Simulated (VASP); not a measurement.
# MnS (F-43m) in VASP: further runs

MnS is run at these levels: LDA; tasks: vibrations by perturbation theory.

All numbers are computed with VASP 6.6.1; they aren't measurements. Logs are shortened: lines on timing, memory, paths and dates and some standing lists are left out, and cuts for length are marked.

## 1. The cell of the first run

The structure is cubic, space group F-43m (No. 216). The conventional cell has a = 4.836 Å, b = 4.836 Å, c = 4.836 Å, α = 90.00°, β = 90.00°, γ = 90.00°. Within 2.8 Å of Mn (site symmetry -43m) lie 4 S at 2.09 Å. S (site symmetry -43m) has 4 Mn at 2.09 Å within 2.8 Å.

## 2. Vibrations by perturbation theory, LDA (phonons at volume x 0.98)

INCAR reads:

```
SYSTEM = MnS
PREC = Accurate ; ENCUT = 520
EDIFF = 1E-8 ; ISMEAR = 0
SIGMA = 0.2 ; LREAL = .False.
LASPH = .True. ; NELM = 80
ALGO = Normal ; ISIF = 2
LWAVE = .False. ; LCHARG = .True.
IBRION = 8 ; NSW = 1
```

KPOINTS reads:

```
regular mesh
0
Gamma
  14 14 14
  0 0 0
```

POSCAR reads:

```
MnS
1.0
    0.0000000000      2.4181454520      2.4181454520
    2.4181454520      0.0000000000      2.4181454520
    2.4181454520      2.4181454520      0.0000000000
Mn S
1 1
Direct
    0.0000000000      0.0000000000      0.0000000000
    0.7500000000      0.7500000000      0.7500000000
```

Potentials or basis: VASP PAW LDA potentials, release 64 (Mn_pv, S).

Started as:

```bash
> cat potpaw_LDA.64/Mn_pv/POTCAR potpaw_LDA.64/S/POTCAR > POTCAR
> mpirun -np 1 vasp_std > vasp.out
```

OUTCAR:

```text
SYSTEM = MnS
   PREC = Accurate
   ENCUT = 520
   EDIFF = 1E-8
   ISMEAR = 0
   LREAL = .False.
   LASPH = .True.
   NELM = 80
   ISIF = 2
   IBRION = 8
   NSW = 1

 ion  position               nearest neighbor table
   1  0.000  0.000  0.000-   2 2.09   2 2.09   2 2.09   2 2.09
   2  0.750  0.750  0.750-   1 2.09   1 2.09   1 2.09   1 2.09

  LATTYP: Found a face centered cubic cell.
 ALAT       =     4.8362909040

  Lattice vectors:

 A1 = (   0.0000000000,   2.4181454520,   2.4181454520)
 A2 = (   2.4181454520,   0.0000000000,   2.4181454520)
 A3 = (   2.4181454520,   2.4181454520,   0.0000000000)

Analysis of symmetry for initial positions (statically):
=====================================================================
 Subroutine PRICEL returns:
 Original cell was already a primitive cell.

 Routine SETGRP: Setting up the symmetry group for a
 face centered cubic supercell.

 Subroutine GETGRP returns: Found 24 space group operations
 (whereof 24 operations were pure point group operations)
 out of a pool of 48 trial point group operations.

The static configuration has the point symmetry T_d .

Analysis of symmetry for dynamics (positions and initial velocities):
=====================================================================
 Subroutine PRICEL returns:
 Original cell was already a primitive cell.

 Routine SETGRP: Setting up the symmetry group for a
 face centered cubic supercell.

 Subroutine GETGRP returns: Found 24 space group operations
 (whereof 24 operations were pure point group operations)
 out of a pool of 48 trial point group operations.

The dynamic configuration has the point symmetry T_d .

 Subroutine INISYM returns: Found 24 space group operations
 (whereof 24 operations are pure point group operations),
 and found     1 'primitive' translations

----------------------------------------------------------------------------------------

                                     Primitive cell

  volume of cell :      28.2799

  direct lattice vectors                    reciprocal lattice vectors
     0.000000000  2.418145452  2.418145452    -0.206770027  0.206770027  0.206770027
     2.418145452  0.000000000  2.418145452     0.206770027 -0.206770027  0.206770027
     2.418145452  2.418145452  0.000000000     0.206770027  0.206770027 -0.206770027

  length of vectors
     3.419774094  3.419774094  3.419774094     0.358136192  0.358136192  0.358136192

  position of ions in fractional coordinates (direct lattice)
     0.000000000  0.000000000  0.000000000
     0.750000000  0.750000000  0.750000000

  ion indices of the primitive-cell ions
   primitive index   ion index
                 1           1
                 2           2

----------------------------------------------------------------------------------------

 KPOINTS: regular mesh

Automatic generation of k-mesh.
 Grid dimensions read from file:
 generate k-points for:   14   14   14

 Generating k-lattice:

  Cartesian coordinates                     Fractional coordinates (reciprocal lattice)
    -0.014769288  0.014769288  0.014769288     0.071428571  0.000000000  0.000000000
     0.014769288 -0.014769288  0.014769288     0.000000000  0.071428571  0.000000000
     0.014769288  0.014769288 -0.014769288     0.000000000  0.000000000  0.071428571

  Length of vectors
     0.025581157  0.025581157  0.025581157

  Shift w.r.t. Gamma in fractional coordinates (k-lattice)
     0.000000000  0.000000000  0.000000000

[... 76 lines left out ...]
   LHFCALC =     F    Hartree Fock is set to
   AEXX    =    0.0000 exact exchange contribution
   IVDW    =     0    specifies the selected vdW correction
   LEPSILON=     F    determine dielectric tensor
   LRPA    =     F    only Hartree local field effects (RPA)
 non-spin polarized calculation
 Gauss-broadening in eV      SIGMA  =   0.20
  energy-cutoff  :      520.00
  volume of cell :       28.28
 maximum number of plane-waves:       778
 NGX is ok and might be reduce to    28
   NGX = 13   NGY = 13   NGZ = 13

--------------------------------------- Ionic step        1  -------------------------------------------

 number of electron      19.0000011 magnetization

 Free energy of the ion-electron system (eV)
  ---------------------------------------------------
  ext. energy  EPLUGINS =         0.00000000
  ---------------------------------------------------
  free energy    TOTEN  =       -15.60676311 eV

  energy without entropy =      -15.56209721  energy(sigma->0) =      -15.58443016

 E-fermi :   8.0195     XC(G=0): -11.8912

 val. band max:        8.0061155861   @ k =  -0.2857   0.2143   0.0714
 cond. band min:       8.0485707851   @ k =  -0.3571   0.0714   0.0000
 fundamental gap:      0.0424551989
 Fermi energy:         8.0195329749

 k-point     1 :       0.0000    0.0000    0.0000
  band No.  band energies     occupation
      1     -39.2707      2.00000
      2     -39.2707      2.00000
      3     -39.2707      2.00000
      4      -7.5269      2.00000
      5       3.0976      2.00000
      6       3.0976      2.00000
      7       3.0976      2.00000
      8       7.1883      2.00000
      9       7.1883      2.00000
     10      12.1118      0.00000
     11      12.1118      0.00000
     12      12.1118      0.00000
     13      12.1698      0.00000
[... 354 lines left out ...]
  band No.  band energies     occupation
      1     -39.2895      2.00000
      2     -39.2760      2.00000
      3     -39.2757      2.00000
      4      -6.7397      2.00000
      5       2.0325      2.00000
      6       3.2872      2.00000
      7       3.3446      2.00000
      8       6.6896      2.00000
      9       7.4306      1.99997
     10       9.5047      0.00000
     11      10.4213      0.00000
     12      11.1014      0.00000
     13      14.2135      0.00000

 [... further k-points ...]
[... 5 lines left out ...]
  --------------------------------------------------------------------------------------
  -------------------------------------------------------------------------------------
  Total        0.6565264      0.6565264      0.6565264      0.0000000      0.0000000      0.0000000
  in kB       37.1950808     37.1950808     37.1950808      0.0000000      0.0000000      0.0000000
  external PRESSURE =      37.1950808 kB  Pullay stress =       0.0000000 kB

 VOLUME and BASIS-vectors are now :
 -----------------------------------------------------------------------------
  energy-cutoff  :      520.00
  volume of cell :       28.28
      direct lattice vectors                 reciprocal lattice vectors
     0.000000000  2.418145452  2.418145452    -0.206770027  0.206770027  0.206770027
     2.418145452  0.000000000  2.418145452     0.206770027 -0.206770027  0.206770027
     2.418145452  2.418145452  0.000000000     0.206770027  0.206770027 -0.206770027

 POSITION                                       TOTAL-FORCE (eV/Angst)
 -----------------------------------------------------------------------------------
      0.00000      0.00000      0.00000         0.000000      0.000000      0.000000
      3.62722      3.62722      3.62722        -0.000000     -0.000000     -0.000000
 -----------------------------------------------------------------------------------
    total drift:                               -0.000001     -0.000001     -0.000001

  FREE ENERGIE OF THE ION-ELECTRON SYSTEM (eV)
  ---------------------------------------------------
  free  energy   TOTEN  =       -15.6067631094 eV

  energy  without entropy=      -15.5620972052  energy(sigma->0) =      -15.58443016

[... ionic steps 2 to 3 ...]

--------------------------------------- Ionic step        4  -------------------------------------------

------------------------ aborting loop because EDIFF is reached ----------------------------------------

[... ionic steps 5 to 6 ...]

--------------------------------------- Ionic step        7  -------------------------------------------

 Free energy of the ion-electron system (eV)
  ---------------------------------------------------
  ---------------------------------------------------
  free energy    TOTEN  =        -0.10013595 eV

  energy without entropy =       -0.10013596

------------------------ aborting loop because EDIFF is reached ----------------------------------------

 INTERNAL STRAIN TENSOR  FOR ION    2  DIRECTION 1   (eV/Angst):
 -----------------------------------------------------------------------------
    -0.00008  0.00000  0.00000
     0.00000  0.00038 16.83309
     0.00000 16.83309  0.00038

 INTERNAL STRAIN TENSOR FOR ION    2 for displacements in x,y,z  (eV/Angst):
          X           Y           Z          XY          YZ          ZX
  --------------------------------------------------------------------------------
  x    -0.00000     0.00000     0.00000     0.00000    16.83309     0.00000
  y     0.00000     0.00000     0.00000     0.00000     0.00000    16.83309
  z     0.00000     0.00000    -0.00000    16.83309     0.00000     0.00000

 SECOND DERIVATIVES (NOT SYMMETRIZED)
 ------------------------------------
               1X          1Y          1Z          2X          2Y          2Z
  1X   -17.078727    0.000000    0.000000   17.078727    0.000000    0.000000
  1Y     0.000000  -17.078727    0.000000    0.000000   17.078727    0.000000
  1Z     0.000000    0.000000  -17.078727    0.000000    0.000000   17.078727
  2X    17.040519    0.000000    0.000000  -17.040519    0.000000    0.000000
  2Y     0.000000   17.040519    0.000000    0.000000  -17.040519    0.000000
  2Z     0.000000    0.000000   17.040519    0.000000    0.000000  -17.040519

 Eigenvectors and eigenvalues of the dynamical matrix
 ----------------------------------------------------

   1 f  =   14.347702 THz    90.149273 2PiTHz  478.587838 cm-1    59.337303 meV
             X         Y         Z           dx          dy          dz
      0.000000  0.000000  0.000000     0.000000    0.607519    0.000000
      3.627218  3.627218  3.627218     0.000000   -0.794305    0.000000
[... 21 lines left out ...]
   6 f/i=    0.007753 THz     0.048715 2PiTHz    0.258619 cm-1     0.032065 meV
             X         Y         Z           dx          dy          dz
      0.000000  0.000000  0.000000     0.000000    0.000000    0.794305
      3.627218  3.627218  3.627218     0.000000    0.000000    0.607519

--------------------------------------------------------------------------------------------------------

 ELASTIC MODULI CONTR FROM IONIC RELAXATION (kBar)
 Direction    XX          YY          ZZ          XY          YZ          ZX
 --------------------------------------------------------------------------------
 XX          -0.0000     -0.0000      0.0000     -0.0000      0.0000     -0.0000
 YY          -0.0000     -0.0000     -0.0000     -0.0000     -0.0000     -0.0000
 ZZ           0.0000     -0.0000     -0.0000      0.0000     -0.0000     -0.0000
 XY          -0.0000     -0.0000      0.0000   -876.9157     -0.0000     -0.0000
 YZ           0.0000     -0.0000     -0.0000     -0.0000   -876.9157      0.0000
 ZX          -0.0000     -0.0000     -0.0000     -0.0000      0.0000   -876.9157
 --------------------------------------------------------------------------------
```

Wall time 6.4 min (1 thread of Intel Xeon Platinum 8488C (Sapphire Rapids), shared host); peak memory 0.44 GiB.

What came out:

```
Highest phonon frequency at Γ, LO-TO splitting left out : 479 cm⁻¹
```

Phonon frequencies in cm⁻¹ (negative: imaginary):
```
              q point        frequencies
(0.000, 0.000, 0.000)  0 0 0 479 479 479
```

Caveat: the cell differs from its parent crystal (phonons at volume x 0.98); the cell wasn't relaxed at this level first, which shifts response properties; the run has no spin polarisation. Spin polarisation is off, so any magnetic state and its effect on volume and gap are missing.

## 3. Vibrations by perturbation theory, LDA

This run uses another cell than the first one, of 14.43 Å³/atom, 1.020 times its volume.

INCAR reads:

```
SYSTEM = MnS
PREC     = Accurate       ! precision mode
ENCUT    = 520            ! plane-wave cutoff, eV
EDIFF    = 1E-8           ! SCF threshold, eV
ISMEAR   = 0              ! smearing method
SIGMA    = 0.2            ! smearing width, eV
LREAL    = .FALSE.        ! projectors in reciprocal space
LASPH    = .TRUE.         ! aspherical terms in the spheres
NELM     = 80             ! most SCF steps
ALGO     = Normal         ! electronic algorithm
ISIF     = 2              ! what is computed and relaxed
LWAVE    = .FALSE.        ! write WAVECAR
LCHARG   = .FALSE.        ! write CHGCAR
GGA      = CA             ! functional
NBANDS   = 16             ! bands
IBRION   = 8              ! ionic algorithm
NSW      = 1              ! ionic steps
```

KPOINTS reads:

```
Automatic mesh
0
G
  14 14 14
  0 0 0
```

POSCAR reads:

```
MnS
1.0
    0.0000000000      2.4344847682      2.4344847682
    2.4344847682      0.0000000000      2.4344847682
    2.4344847682      2.4344847682      0.0000000000
Mn S
1 1
Direct
    0.0000000000      0.0000000000      0.0000000000
    0.7500000000      0.7500000000      0.7500000000
```

Potentials or basis: VASP PAW LDA potentials, release 64 (Mn_pv, S).

Started as:

```bash
> cat potpaw_LDA.64/Mn_pv/POTCAR potpaw_LDA.64/S/POTCAR > POTCAR
> mpirun -np 1 vasp_std > vasp.out
```

OUTCAR:

```text
SYSTEM = MnS
   PREC = Accurate
   ENCUT = 520
   EDIFF = 1E-8
   ISMEAR = 0
   LREAL = .FALSE.
   LASPH = .TRUE.
   NELM = 80
   ISIF = 2
   GGA = CA
   IBRION = 8
   NSW = 1

 ion  position               nearest neighbor table
   1  0.000  0.000  0.000-   2 2.11   2 2.11   2 2.11   2 2.11
   2  0.750  0.750  0.750-   1 2.11   1 2.11   1 2.11   1 2.11

  LATTYP: Found a face centered cubic cell.
 ALAT       =     4.8689695364
[... 714 lines left out ...]
 ------------------------------------
               1X          1Y          1Z          2X          2Y          2Z
  1X   -16.114843    0.000000    0.000000   16.114843    0.000000    0.000000
  1Y     0.000000  -16.114843    0.000000    0.000000   16.114843    0.000000
  1Z     0.000000    0.000000  -16.114843    0.000000    0.000000   16.114843
  2X    16.059961    0.000000    0.000000  -16.059961    0.000000    0.000000
  2Y     0.000000   16.059961    0.000000    0.000000  -16.059961    0.000000
  2Z     0.000000    0.000000   16.059961    0.000000    0.000000  -16.059961

 Eigenvectors and eigenvalues of the dynamical matrix
 ----------------------------------------------------

   1 f  =   13.931800 THz    87.536082 2PiTHz  464.714831 cm-1    57.617270 meV
             X         Y         Z           dx          dy          dz
      0.000000  0.000000  0.000000    -0.020071   -0.223686    0.564725
      3.651727  3.651727  3.651727     0.026226    0.292289   -0.737921
[... 21 lines left out ...]
   6 f/i=    0.011469 THz     0.072063 2PiTHz    0.382573 cm-1     0.047433 meV
             X         Y         Z           dx          dy          dz
      0.000000  0.000000  0.000000    -0.339766    0.713944   -0.074096
      3.651727  3.651727  3.651727    -0.260020    0.546376   -0.056705

--------------------------------------------------------------------------------------------------------

 ELASTIC MODULI CONTR FROM IONIC RELAXATION (kBar)
 Direction    XX          YY          ZZ          XY          YZ          ZX
 --------------------------------------------------------------------------------
 XX          -0.0000      0.0000     -0.0000      0.0000      0.0000     -0.0000
 YY           0.0000     -0.0000     -0.0000      0.0000     -0.0000      0.0000
 ZZ          -0.0000     -0.0000     -0.0000      0.0000      0.0000      0.0000
 XY           0.0000      0.0000      0.0000   -762.4075     -0.0000     -0.0000
 YZ           0.0000     -0.0000      0.0000     -0.0000   -762.4075      0.0000
 ZX          -0.0000      0.0000      0.0000     -0.0000      0.0000   -762.4075
 --------------------------------------------------------------------------------
```

OSZICAR:

```text
N       E                     dE             d eps       ncg     rms          rms(c)
DAV:   1     0.148352250891E+03    0.14835E+03   -0.10616E+04  3344   0.129E+03
DAV:   2    -0.108757367009E+02   -0.15923E+03   -0.15354E+03  3824   0.342E+02
DAV:   3    -0.170737796172E+02   -0.61980E+01   -0.61641E+01  3944   0.746E+01
DAV:   4    -0.171462775563E+02   -0.72498E-01   -0.72487E-01  3944   0.843E+00
[... 40 lines left out ...]
RMM:   7    -0.100218677210E+00   -0.20827E-05   -0.24817E-06 24756   0.332E-03    0.334E-03
RMM:   8    -0.100221117396E+00   -0.24402E-05    0.35659E-06 24659   0.150E-03    0.109E-03
RMM:   9    -0.100221498845E+00   -0.38145E-06    0.11698E-06 25703   0.416E-04    0.483E-04
RMM:  10    -0.100221840762E+00   -0.34192E-06    0.18952E-07 26901   0.171E-04    0.591E-05
RMM:  11    -0.100221844567E+00   -0.38049E-08    0.41555E-08 27969   0.526E-05    0.400E-05
 Linear response finished
```

Run time: 8.2 min. Hardware: 1 thread of Intel Xeon Platinum 8488C (Sapphire Rapids), shared host; peak memory 0.49 GiB.

What came out:

```yaml
Highest_phonon_frequency_at_Γ_LO-TO_splitting_left_out: 465 cm⁻¹
```

Phonon frequencies in cm⁻¹ (negative: imaginary):
```
              q point        frequencies
(0.000, 0.000, 0.000)  0 0 0 465 465 465
```

Caveat: the run has no spin polarisation. Spin polarisation is off, so any magnetic state and its effect on volume and gap are missing.

(Part 1 of 2 ends here.)
